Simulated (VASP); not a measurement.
# I (P6/mmm) in VASP: single point with PBE

Aim: the single point of I with PBE.

Program: VASP 6.6.1. These are calculated values, not measurements. Logs are shortened: lines on timing, memory, paths and dates and some standing lists are left out, and cuts for length are marked.

**1. The cell of the first run**

The structure is hexagonal, space group P6/mmm (No. 191). The conventional cell has a = 3.109 Å, b = 3.109 Å, c = 2.758 Å, α = 90.00°, β = 90.00°, γ = 120.00°. Within 3.6 Å of I (site symmetry 6/mmm) lie 8 I at 2.76 to 3.11 Å.

**2. Single point, PBE**

File INCAR:

```
SYSTEM = I
PREC     = Accurate       ! precision mode
ENCUT    = 500            ! plane-wave cutoff, eV
EDIFF    = 1E-6           ! SCF threshold, eV
ISMEAR   = -1             ! smearing method
SIGMA    = 0.1            ! smearing width, eV
LREAL    = .FALSE.        ! projectors in reciprocal space
LASPH    = .TRUE.         ! aspherical terms in the spheres
NELM     = 120            ! most SCF steps
ALGO     = Normal         ! electronic algorithm
ISIF     = 2              ! what is computed and relaxed
LWAVE    = .FALSE.        ! write WAVECAR
LCHARG   = .FALSE.        ! write CHGCAR
GGA      = PE             ! functional
NBANDS   = 10             ! bands
GGA_COMPAT= .FALSE.
```

File KPOINTS:

```
Automatic mesh
0
G
  15 15 14
  0 0 0
```

File POSCAR:

```
I
1.0
    3.1092847684      0.0000000000      0.0000000000
   -1.5546423842      2.6927195970      0.0000000000
    0.0000000000      0.0000000000      2.7577160141
I
1
Direct
    0.0000000000      0.0000000000      0.0000000000
```

Potentials or basis: VASP PAW PBE potentials, release 64 (I).

Command:

```sh
$ cat potpaw_PBE.64/I/POTCAR > POTCAR
$ mpirun -np 1 vasp_std > vasp.out
```

OUTCAR:

```text
SYSTEM = I
   PREC = Accurate
   ENCUT = 500
   EDIFF = 1E-6
   ISMEAR = -1
   LREAL = .FALSE.
   LASPH = .TRUE.
   NELM = 120
   ISIF = 2
   GGA = PE

 ion  position               nearest neighbor table
   1  0.000  0.000  0.000-

  LATTYP: Found a hexagonal cell.
 ALAT       =     3.1092847684
 C/A-ratio  =     0.8869293807

  Lattice vectors:

 A1 = (   3.1092847684,   0.0000000000,   0.0000000000)
 A2 = (  -1.5546423842,   2.6927195970,   0.0000000000)
 A3 = (   0.0000000000,   0.0000000000,   2.7577160141)

Analysis of symmetry for initial positions (statically):
=====================================================================
 Subroutine PRICEL returns:
 Original cell was already a primitive cell.

 Routine SETGRP: Setting up the symmetry group for a
 hexagonal supercell.

 Subroutine GETGRP returns: Found 24 space group operations
 (whereof 24 operations were pure point group operations)
 out of a pool of 24 trial point group operations.

The static configuration has the point symmetry D_6h.

Analysis of symmetry for dynamics (positions and initial velocities):
=====================================================================
 Subroutine PRICEL returns:
 Original cell was already a primitive cell.

 Routine SETGRP: Setting up the symmetry group for a
 hexagonal supercell.

 Subroutine GETGRP returns: Found 24 space group operations
 (whereof 24 operations were pure point group operations)
 out of a pool of 24 trial point group operations.

The dynamic configuration has the point symmetry D_6h.

 Subroutine INISYM returns: Found 24 space group operations
 (whereof 24 operations are pure point group operations),
 and found     1 'primitive' translations

----------------------------------------------------------------------------------------

                                     Primitive cell

  volume of cell :      23.0888

  direct lattice vectors                    reciprocal lattice vectors
     3.109284768  0.000000000  0.000000000     0.321617373  0.185685877  0.000000000
    -1.554642384  2.692719597  0.000000000     0.000000000  0.371371754  0.000000000
     0.000000000  0.000000000  2.757716014     0.000000000  0.000000000  0.362618919

  length of vectors
     3.109284768  3.109284768  2.757716014     0.371371754  0.371371754  0.362618919

  position of ions in fractional coordinates (direct lattice)
     0.000000000  0.000000000  0.000000000

  ion indices of the primitive-cell ions
   primitive index   ion index
                 1           1

----------------------------------------------------------------------------------------

 KPOINTS: Automatic mesh

Automatic generation of k-mesh.
 Grid dimensions read from file:
 generate k-points for:   15   15   14

 Generating k-lattice:

  Cartesian coordinates                     Fractional coordinates (reciprocal lattice)
     0.021441158  0.012379058  0.000000000     0.066666667  0.000000000  0.000000000
     0.000000000  0.024758117  0.000000000     0.000000000  0.066666667  0.000000000
     0.000000000  0.000000000  0.025901351     0.000000000  0.000000000  0.071428571

  Length of vectors
     0.024758117  0.024758117  0.025901351

  Shift w.r.t. Gamma in fractional coordinates (k-lattice)
     0.000000000  0.000000000  0.000000000

 Subroutine IBZKPT returns following result:
 ===========================================

 Found    216 irreducible k-points:

 Following reciprocal coordinates:
            Coordinates               Weight
  0.000000  0.000000  0.000000      1.000000
  0.066667  0.000000  0.000000      6.000000
  0.133333  0.000000  0.000000      6.000000
  0.200000  0.000000  0.000000      6.000000
  0.266667  0.000000  0.000000      6.000000
  0.333333  0.000000  0.000000      6.000000
[... 16 lines left out ...]
  0.333333  0.200000  0.000000     12.000000
  0.400000  0.200000  0.000000      6.000000
 [... further k-points ...]
   k-points           NKPTS =    216   k-points in BZ     NKDIM =    216   number of bands    NBANDS=     10
   number of dos      NEDOS =    301   number of ions     NIONS =      1
   total plane-waves  NPLWV =  11520
   dimension x,y,z NGX =    24 NGY =   24 NGZ =   20
   dimension x,y,z NGXF=    48 NGYF=   48 NGZF=   40
   ions per type =               1
   NGX,Y,Z   is equivalent  to a cutoff of  12.83, 12.83, 12.06 a.u.
   NGXF,Y,Z  is equivalent  to a cutoff of  25.66, 25.66, 24.11 a.u.
 SYSTEM =  I
   PREC   = accura    normal or accurate (medium, high low for compatibility)
   ISTART =      0    job   : 0-new  1-cont  2-samecut
   ICHARG =      2    charge: 1-file 2-atom 10-const
   ISPIN  =      1    spin polarized calculation?
   LNONCOLLINEAR =      F non collinear calculations
   LSORBIT =      F    spin-orbit coupling
   LASPH  =      T    aspherical Exc in radial PAW
   ENCUT  =  500.0 eV  36.75 Ry    6.06 a.u.   5.67  5.67  5.03*2*pi/ulx,y,z
   NELM   =    120;   NELMIN=  2; NELMDL= -5     # of ELM steps
   EDIFF  = 0.1E-05   stopping-criterion for ELM
   LREAL  =      F    real-space projection
   EDIFFG = 0.1E-04   stopping-criterion for IOM
   NSW    =      0    number of steps for IOM
   IBRION =     -1    ionic relax: 0-MD 1-quasi-New 2-CG
   NFREE  =      0    steps in history (QN), initial steepest desc. (CG)
   ISIF   =      2    stress and relaxation
   ISYM   =      2    0-nonsym 1-usesym 2-fastsym
   POTIM  = 0.5000    time-step for ionic-motion
   TEBEG  =    0.0;   TEEND  =   0.0 temperature during run
   PSTRESS=    0.0 pullay stress
   NELECT =       7.0000    total number of electrons
   NUPDOWN=      -1.0000    fix difference up-down
   EMIN   =  10.00;   EMAX   =-10.00  energy-range for DOS
   EFERMI =   0.00;   METHOD = LEGACY
   ISMEAR =    -1;   SIGMA  =   0.10  broadening in eV -4-tet -1-fermi 0-gaus
   EFERMI_NEDOS =   21; number of points for ismear=-14 and -15
   IALGO  =     38    algorithm
   IMIX   =      4    mixing-type and parameters
     AMIX     =   0.40;   BMIX     =  1.00
     AMIX_MAG =   1.60;   BMIX_MAG =  1.00
  volume/ion in A,a.u.               =      23.09       155.81
  Fermi-wavevector in a.u.,A,eV,Ry     =   1.099783  2.078289 16.456564  1.209523
  Thomas-Fermi vector in A             =   2.236184
   LORBIT       =      0    0 simple, 1 ext, 2 COOP (PROOUT), +10 PAW based schemes
   GGA     = PE    functional components
   LHFCALC =     F    Hartree Fock is set to
   AEXX    =    0.0000 exact exchange contribution
   IVDW    =     0    specifies the selected vdW correction
   LEPSILON=     F    determine dielectric tensor
   LRPA    =     F    only Hartree local field effects (RPA)
 non-spin polarized calculation
  energy-cutoff  :      500.00
  volume of cell :       23.09
 maximum number of plane-waves:       604
 NGX is ok and might be reduce to    24

 number of electron       6.9999998 magnetization

 Free energy of the ion-electron system (eV)
  ---------------------------------------------------
  ext. energy  EPLUGINS =         0.00000000
  ---------------------------------------------------
  free energy    TOTEN  =         0.13910558 eV

  energy without entropy =        0.15491216  energy(sigma->0) =        0.14700887

 E-fermi :  11.7059     XC(G=0): -10.9659

 val. band max:       11.6999277884   @ k =   0.3333   0.0667   0.1429
 cond. band min:      11.7094848171   @ k =   0.1333   0.0000   0.1429
 fundamental gap:      0.0095570286
 Fermi energy:        11.7059401171

 k-point     1 :       0.0000    0.0000    0.0000
  band No.  band energies     occupation
      1      -6.4056      2.00000
      2      11.9633      0.14165
      3      11.9633      0.14165
      4      12.9934      0.00001
      5      17.1067      0.00000
      6      20.0163      0.00000
      7      20.1250      0.00000
      8      20.1250      0.00000
      9      21.5410      0.00000
     10      32.4293      0.00000

 k-point     2 :       0.0667    0.0000    0.0000
  band No.  band energies     occupation
      1      -6.3260      2.00000
      2      11.2605      1.97700
      3      11.7901      0.60222
      4      13.0670      0.00000
      5      17.4447      0.00000
      6      19.2476      0.00000
      7      20.3658      0.00000
      8      20.4455      0.00000
      9      22.8169      0.00000
     10      31.4858      0.00000

 k-point     3 :       0.1333    0.0000    0.0000
  band No.  band energies     occupation
      1      -6.0898      2.00000
      2       9.7182      2.00000
      3      11.3502      1.94457
      4      13.2831      0.00000
      5      17.5368      0.00000
      6      18.6723      0.00000
      7      21.3262      0.00000
      8      21.4116      0.00000
      9      24.9380      0.00000
     10      29.9062      0.00000

 k-point     4 :       0.2000    0.0000    0.0000
  band No.  band energies     occupation
      1      -5.7066      2.00000
      2       7.9497      2.00000
      3      10.7977      1.99977
      4      13.6254      0.00000
      5      16.8130      0.00000
      6      19.0442      0.00000
      7      22.6100      0.00000
      8      22.9434      0.00000
      9      27.3881      0.00000
     10      28.3356      0.00000
[... 222 lines left out ...]
 k-point    22 :       0.2667    0.2000    0.0000
  band No.  band energies     occupation
      1      -3.9243      2.00000
      2       4.2032      2.00000
      3       6.9055      2.00000
      4      15.0674      0.00000
      5      19.4277      0.00000
      6      20.8388      0.00000
      7      22.9774      0.00000
      8      25.2552      0.00000
      9      25.8355      0.00000
     10      27.4388      0.00000

 k-point    23 :       0.3333    0.2000    0.0000
  band No.  band energies     occupation
      1      -3.4739      2.00000
      2       3.4814      2.00000
      3       6.4207      2.00000
      4      15.3802      0.00000
      5      19.3097      0.00000
      6      21.7974      0.00000
      7      24.1258      0.00000
      8      24.7013      0.00000
      9      25.3127      0.00000
     10      27.0609      0.00000

 k-point    24 :       0.4000    0.2000    0.0000
  band No.  band energies     occupation
      1      -3.2913      2.00000
      2       3.1984      2.00000
      3       6.2654      2.00000
      4      15.4993      0.00000
      5      19.2597      0.00000
      6      22.3255      0.00000
      7      23.8859      0.00000
      8      24.4937      0.00000
      9      26.3644      0.00000
     10      26.6596      0.00000

 [... further k-points ...]

------------------------ aborting loop because EDIFF is reached ----------------------------------------

  FORCE on cell =-STRESS in cart. coord.  units (eV):
  Direction    XX          YY          ZZ          XY          YZ          ZX
  --------------------------------------------------------------------------------------
  -------------------------------------------------------------------------------------
  Total        6.7689295      6.7689295      6.7417011      0.0000000     -0.0000000      0.0000000
  in kB      469.7095653    469.7095652    467.8201325      0.0000000     -0.0000000      0.0000000
  external PRESSURE =     469.0797543 kB  Pullay stress =       0.0000000 kB

 VOLUME and BASIS-vectors are now :
 -----------------------------------------------------------------------------
  energy-cutoff  :      500.00
  volume of cell :       23.09
      direct lattice vectors                 reciprocal lattice vectors
     3.109284768  0.000000000  0.000000000     0.321617373  0.185685877  0.000000000
    -1.554642384  2.692719597  0.000000000     0.000000000  0.371371754  0.000000000
     0.000000000  0.000000000  2.757716014     0.000000000  0.000000000  0.362618919

 POSITION                                       TOTAL-FORCE (eV/Angst)
 -----------------------------------------------------------------------------------
      0.00000      0.00000      0.00000         0.000000      0.000000      0.000000
 -----------------------------------------------------------------------------------
    total drift:                               -0.000000      0.000000      0.000000

  FREE ENERGIE OF THE ION-ELECTRON SYSTEM (eV)
  ---------------------------------------------------
  free  energy   TOTEN  =         0.1391055793 eV

  energy  without entropy=        0.1549121585  energy(sigma->0) =        0.14700887
```

Run time: 33 s. Hardware: 1 thread of Intel Xeon 8481C, shared host; peak memory 0.16 GiB.

Results:

* Free energy: 0.1391 eV
* Pressure: 46.9 GPa
* Band gap on the k mesh: zero (an odd number of electrons rules out a gap without spin polarisation)

Caveat: the cell stands under pressure; spin-orbit coupling is left out, which moves the levels of the heavy elements; an odd number of electrons without spin polarisation forces a metal; a magnetic or distorted state may lie lower.
